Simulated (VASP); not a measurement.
# Al4C in VASP: relaxation of the atoms with PBE

Aim: the relaxation of the atoms of Al4C with PBE.

Program: VASP 6.6.1. These are calculated values, not measurements. Logs are shortened: lines on timing, memory, paths and dates and some standing lists are left out, and cuts for length are marked.

## Step 1: The cell of the first run

The cell holds a slab with vacuum, 5 atoms: a = 2.857 Å, b = 4.040 Å, c = 19.743 Å, α = 90.00°, β = 90.00°, γ = 90.00°.

## Step 2: Relaxation of the atoms, PBE

INCAR

```
SYSTEM = Al4C
ALGO = Normal
DIPOL = 0.5 0.5 0.348
EDIFF = 1E-7
EDIFFG = -0.025
ENCUT = 520
GGA = PE
GGA_COMPAT = .FALSE.
IBRION = 2
IDIPOL = 3
ISIF = 2
ISMEAR = 0
LASPH = .TRUE.
LCHARG = .FALSE.
LDIPOL = .TRUE.
LREAL = .FALSE.
LWAVE = .FALSE.
NELM = 120
NELMDL = -8
NELMIN = 4
NSW = 36
PREC = Accurate
SIGMA = 0.1
```

KPOINTS

```
k-points
0
G
  9 7 1
  0 0 0
```

POSCAR

```
Al4C
1.0
    2.8567582919      0.0000000000      0.0000000000
    0.0000000000      4.0400663209      0.0000000000
    0.0000000000      0.0000000000     19.7432786534
Al C
4 1
Selective dynamics
Direct
    0.5000000000      0.5000000000      0.2026005949  F F F
    0.0000000000      0.0000000000      0.2749482111  F F F
    0.5000000000      0.5000000000      0.3495466412  F F F
    0.0000000000      0.0000000000      0.4175232897  F F F
    0.3333333333      0.2000000000      0.4947740313  F F T
```

Potentials or basis: VASP PAW PBE potentials, release 64 (Al, C).

Command:

```console
$ cat potpaw_PBE.64/Al/POTCAR potpaw_PBE.64/C/POTCAR > POTCAR
$ mpirun -np 1 vasp_std > vasp.out
```

OUTCAR:

```text
SYSTEM = Al4C
   EDIFF = 1E-7
   EDIFFG = -0.025
   ENCUT = 520
   GGA = PE
   IBRION = 2
   ISIF = 2
   ISMEAR = 0
   LASPH = .TRUE.
   LREAL = .FALSE.
   NELM = 120
   NELMDL = -8
   NELMIN = 4
   NSW = 36
   PREC = Accurate

 ion  position               nearest neighbor table
   1  0.500  0.500  0.203-   2 2.86   2 2.86   2 2.86   2 2.86   3 2.90
   2  0.000  0.000  0.275-   4 2.81   1 2.86   1 2.86   1 2.86   1 2.86   3 2.88   3 2.88   3 2.88
                             3 2.88
   3  0.500  0.500  0.350-   4 2.81   4 2.81   4 2.81   4 2.81   2 2.88   2 2.88   2 2.88   2 2.88
                             1 2.90
   4  0.000  0.000  0.418-   5 1.97   5 2.57   3 2.81   3 2.81   3 2.81   3 2.81   2 2.81
   5  0.333  0.200  0.495-   4 1.97   4 2.57

  LATTYP: Found a simple orthorhombic cell.
 ALAT       =     2.8567582919
 B/A-ratio  =     1.4142135624
 C/A-ratio  =     6.9110777448

  Lattice vectors:

 A1 = (   2.8567582919,   0.0000000000,   0.0000000000)
 A2 = (   0.0000000000,   4.0400663209,   0.0000000000)
 A3 = (   0.0000000000,   0.0000000000,  19.7432786534)

Analysis of symmetry for initial positions (statically):
=====================================================================
 Subroutine PRICEL returns:
 Original cell was already a primitive cell.

 Routine SETGRP: Setting up the symmetry group for a
 simple orthorhombic supercell.

 Subroutine GETGRP returns: Found  1 space group operations
 (whereof  1 operations were pure point group operations)
 out of a pool of  8 trial point group operations.

The static configuration has the point symmetry C_1 .

Analysis of symmetry for dynamics (positions and initial velocities):
=====================================================================
 Subroutine PRICEL returns:
 Original cell was already a primitive cell.

 Routine SETGRP: Setting up the symmetry group for a
 simple orthorhombic supercell.

 Subroutine GETGRP returns: Found  1 space group operations
 (whereof  1 operations were pure point group operations)
 out of a pool of  8 trial point group operations.

The dynamic configuration has the point symmetry C_1 .

Analysis of constrained symmetry for selective dynamics:
=====================================================================
 Subroutine PRICEL returns:
 Original cell was already a primitive cell.

 Routine SETGRP: Setting up the symmetry group for a
 simple orthorhombic supercell.

 Subroutine GETGRP returns: Found  1 space group operations
 (whereof  1 operations were pure point group operations)
 out of a pool of  8 trial point group operations.

The constrained configuration has the point symmetry C_1 .

 Subroutine INISYM returns: Found  1 space group operations
 (whereof  1 operations are pure point group operations),
 and found     1 'primitive' translations

----------------------------------------------------------------------------------------

                                     Primitive cell

  volume of cell :     227.8669

  direct lattice vectors                    reciprocal lattice vectors
     2.856758292  0.000000000  0.000000000     0.350047116  0.000000000  0.000000000
     0.000000000  4.040066321  0.000000000     0.000000000  0.247520689  0.000000000
     0.000000000  0.000000000 19.743278653     0.000000000  0.000000000  0.050650149

  length of vectors
     2.856758292  4.040066321 19.743278653     0.350047116  0.247520689  0.050650149

  position of ions in fractional coordinates (direct lattice)
     0.500000000  0.500000000  0.202600595
     0.000000000  0.000000000  0.274948211
     0.500000000  0.500000000  0.349546641
     0.000000000  0.000000000  0.417523290
     0.333333333  0.200000000  0.494774031

  ion indices of the primitive-cell ions
   primitive index   ion index
                 1           1
                 2           2
                 3           3
                 4           4
                 5           5

----------------------------------------------------------------------------------------

 KPOINTS: k-points

Automatic generation of k-mesh.
 Grid dimensions read from file:
 generate k-points for:    9    7    1

 Generating k-lattice:

  Cartesian coordinates                     Fractional coordinates (reciprocal lattice)
     0.038894124  0.000000000  0.000000000     0.111111111  0.000000000  0.000000000
     0.000000000  0.035360098  0.000000000     0.000000000  0.142857143  0.000000000
     0.000000000  0.000000000  0.050650149     0.000000000  0.000000000  1.000000000

  Length of vectors
     0.038894124  0.035360098  0.050650149

  Shift w.r.t. Gamma in fractional coordinates (k-lattice)
     0.000000000  0.000000000  0.000000000

 Subroutine IBZKPT returns following result:
 ===========================================

 Found     32 irreducible k-points:

 Following reciprocal coordinates:
            Coordinates               Weight
  0.000000  0.000000  0.000000      1.000000
  0.111111  0.000000  0.000000      2.000000
  0.222222  0.000000  0.000000      2.000000
  0.333333  0.000000  0.000000      2.000000
  0.444444  0.000000  0.000000      2.000000
  0.000000  0.142857  0.000000      2.000000
[... 16 lines left out ...]
  0.444444 -0.285714  0.000000      2.000000
  0.000000  0.428571  0.000000      2.000000
 [... further k-points ...]
   k-points           NKPTS =     32   k-points in BZ     NKDIM =     32   number of bands    NBANDS=     12
   number of dos      NEDOS =    301   number of ions     NIONS =      5
   total plane-waves  NPLWV = 108000
   dimension x,y,z NGX =    24 NGY =   30 NGZ =  150
   dimension x,y,z NGXF=    48 NGYF=   60 NGZF=  300
   ions per type =               4   1
   NGX,Y,Z   is equivalent  to a cutoff of  13.97, 12.34, 12.63 a.u.
   NGXF,Y,Z  is equivalent  to a cutoff of  27.93, 24.69, 25.26 a.u.
 SYSTEM =  Al4C
   PREC   = accura    normal or accurate (medium, high low for compatibility)
   ISTART =      0    job   : 0-new  1-cont  2-samecut
   ICHARG =      2    charge: 1-file 2-atom 10-const
   ISPIN  =      1    spin polarized calculation?
   LNONCOLLINEAR =      F non collinear calculations
   LSORBIT =      F    spin-orbit coupling
   LASPH  =      T    aspherical Exc in radial PAW
   ENCUT  =  520.0 eV  38.22 Ry    6.18 a.u.   5.31  7.51 36.71*2*pi/ulx,y,z
   NELM   =    120;   NELMIN=  4; NELMDL= -8     # of ELM steps
   EDIFF  = 0.1E-06   stopping-criterion for ELM
   LREAL  =      F    real-space projection
   EDIFFG = -.3E-01   stopping-criterion for IOM
   NSW    =     36    number of steps for IOM
   IBRION =      2    ionic relax: 0-MD 1-quasi-New 2-CG
   NFREE  =      1    steps in history (QN), initial steepest desc. (CG)
   ISIF   =      2    stress and relaxation
   ISYM   =      2    0-nonsym 1-usesym 2-fastsym
   POTIM  = 0.5000    time-step for ionic-motion
   TEBEG  =    0.0;   TEEND  =   0.0 temperature during run
   PSTRESS=    0.0 pullay stress
   NELECT =      16.0000    total number of electrons
   NUPDOWN=      -1.0000    fix difference up-down
   EMIN   =  10.00;   EMAX   =-10.00  energy-range for DOS
   EFERMI =   0.00;   METHOD = LEGACY
   ISMEAR =     0;   SIGMA  =   0.10  broadening in eV -4-tet -1-fermi 0-gaus
   EFERMI_NEDOS =   21; number of points for ismear=-14 and -15
   IALGO  =     38    algorithm
   IMIX   =      4    mixing-type and parameters
     AMIX     =   0.40;   BMIX     =  1.00
     AMIX_MAG =   1.60;   BMIX_MAG =  1.00
  volume/ion in A,a.u.               =      45.57       307.54
  Fermi-wavevector in a.u.,A,eV,Ry     =   0.675390  1.276301  6.206314  0.456151
  Thomas-Fermi vector in A             =   1.752391
   LORBIT       =      0    0 simple, 1 ext, 2 COOP (PROOUT), +10 PAW based schemes
   GGA     = PE    functional components
   LHFCALC =     F    Hartree Fock is set to
   AEXX    =    0.0000 exact exchange contribution
   IVDW    =     0    specifies the selected vdW correction
   LEPSILON=     F    determine dielectric tensor
   LRPA    =     F    only Hartree local field effects (RPA)
 conjugate gradient relaxation of ions
 non-spin polarized calculation
 Gauss-broadening in eV      SIGMA  =   0.10
  energy-cutoff  :      520.00
  volume of cell :      227.87
 maximum number of plane-waves:      6163
 NGX is ok and might be reduce to    24
   NGX = 11   NGY = 15   NGZ = 73

--------------------------------------- Ionic step        1  -------------------------------------------

 number of electron      16.0000000 magnetization

 Free energy of the ion-electron system (eV)
  ---------------------------------------------------
  ext. energy  EPLUGINS =         0.00000000
  ---------------------------------------------------
  free energy    TOTEN  =       -18.18623142 eV

  energy without entropy =      -18.16902163  energy(sigma->0) =      -18.17762652

------------------------ aborting loop because EDIFF is reached ----------------------------------------

  FORCE on cell =-STRESS in cart. coord.  units (eV):
  Direction    XX          YY          ZZ          XY          YZ          ZX
  --------------------------------------------------------------------------------------
  -------------------------------------------------------------------------------------
  Total       -3.3973505     -1.0143268     -2.7060047      0.6060527     -0.2238460      1.8094509
  in kB      -23.8874436     -7.1319321    -19.0264541      4.2612765     -1.5739052     12.7226073
  external PRESSURE =     -16.6819433 kB  Pullay stress =       0.0000000 kB
[... 102 lines left out ...]
  energy  without entropy=      -18.2820830890  energy(sigma->0) =      -18.28963940

--------------------------------------- Ionic step        4  -------------------------------------------

 number of electron      16.0000000 magnetization

 dipolmoment           0.000000      0.000000      0.175089 electrons x Angstroem

 Free energy of the ion-electron system (eV)
  ---------------------------------------------------
  ext. energy  EPLUGINS =         0.00000000
  ---------------------------------------------------
  free energy    TOTEN  =       -18.29732860 eV

  energy without entropy =      -18.28225099  energy(sigma->0) =      -18.28978980

 E-fermi :  -1.2134     XC(G=0):  -4.4034

 val. band max:       -1.2404967838   @ k =   0.1111   0.2857   0.0000
 cond. band min:      -1.2127051335   @ k =   0.2222   0.0000   0.0000
 fundamental gap:      0.0277916503
 Fermi energy:        -1.2134071366

 k-point     1 :       0.0000    0.0000    0.0000
  band No.  band energies     occupation
      1     -12.1642      2.00000
      2     -10.8534      2.00000
      3      -8.2217      2.00000
      4      -4.7284      2.00000
      5      -3.3236      2.00000
      6      -2.4273      2.00000
      7      -1.8557      2.00000
      8      -1.3971      1.99062
      9      -0.9585      0.00031
     10       0.4220      0.00000
     11       0.9972      0.00000
     12       1.5982      0.00000
[... 331 lines left out ...]
 k-point    24 :       0.0000    0.4286    0.0000
  band No.  band energies     occupation
      1     -11.5799      2.00000
      2      -9.5467      2.00000
      3      -8.3723      2.00000
      4      -7.0275      2.00000
      5      -5.7574      2.00000
      6      -3.9549      2.00000
      7      -2.8604      2.00000
      8      -1.4365      1.99839
      9      -0.2465      0.00000
     10       1.0873      0.00000
     11       1.5647      0.00000
     12       3.1355      0.00000

 [... further k-points ...]

------------------------ aborting loop because EDIFF is reached ----------------------------------------

 vacuum level on the upper side and lower side of the slab       (xc-potential included)         1.310        -1.438

  FORCE on cell =-STRESS in cart. coord.  units (eV):
  Direction    XX          YY          ZZ          XY          YZ          ZX
  --------------------------------------------------------------------------------------
  -------------------------------------------------------------------------------------
  Total       -2.3758178     -0.2189809     -0.9417322      1.4549947      1.1217871      3.3027007
  in kB      -16.7048453     -1.5396980     -6.6215052     10.2303554      7.8875069     23.2219419
  external PRESSURE =      -8.2886828 kB  Pullay stress =       0.0000000 kB

 VOLUME and BASIS-vectors are now :
 -----------------------------------------------------------------------------
  energy-cutoff  :      520.00
  volume of cell :      227.87
      direct lattice vectors                 reciprocal lattice vectors
     2.856758292  0.000000000  0.000000000     0.350047116  0.000000000  0.000000000
     0.000000000  4.040066321  0.000000000     0.000000000  0.247520689  0.000000000
     0.000000000  0.000000000 19.743278653     0.000000000  0.000000000  0.050650149
[... 11 lines left out ...]
  FREE ENERGIE OF THE ION-ELECTRON SYSTEM (eV)
  ---------------------------------------------------
  free  energy   TOTEN  =       -18.2973285999 eV

  energy  without entropy=      -18.2822509927  energy(sigma->0) =      -18.28978980

 reached required accuracy - stopping structural energy minimisation

 vacuum level on the upper side and lower side of the slab         5.593         2.779
```

It took 7 min on 1 thread of Intel Xeon 8259CL, shared host; peak memory 0.37 GiB.

Results:

```yaml
Free_energy: -18.2973 eV
Energy_gained_by_relaxing: 22.2 meV/atom
Ionic_steps: 4
Band_gap_on_the_k_mesh: zero (bands 8 and 9 overlap by 1.17 eV)
```

Step by step:
| step | energy change (eV) | largest force on free atoms (eV/Å) | pressure (GPa) |
| --- | --- | --- | --- |
| 1 | 0.0000 | 1.1663 | -1.67 |
| 2 | -0.0580 | 0.8797 | -1.42 |
| 3 | -0.1110 | 0.0512 | -0.79 |
| 4 | -0.1111 | 0.0097 | -0.83 |

Final structure:
```xyz
5
Lattice="2.8568 0.0000 0.0000 0.0000 4.0401 0.0000 0.0000 0.0000 19.7433" Properties=species:S:1:pos:R:3 pbc="T T T"
Al    1.4284    2.0200    4.0000
Al    0.0000    0.0000    5.4284
Al    1.4284    2.0200    6.9012
Al    0.0000    0.0000    8.2433
C     0.9523    0.8080    9.6006
```

The gap in the log of VASP goes by the Fermi energy; the results here count the filled bands.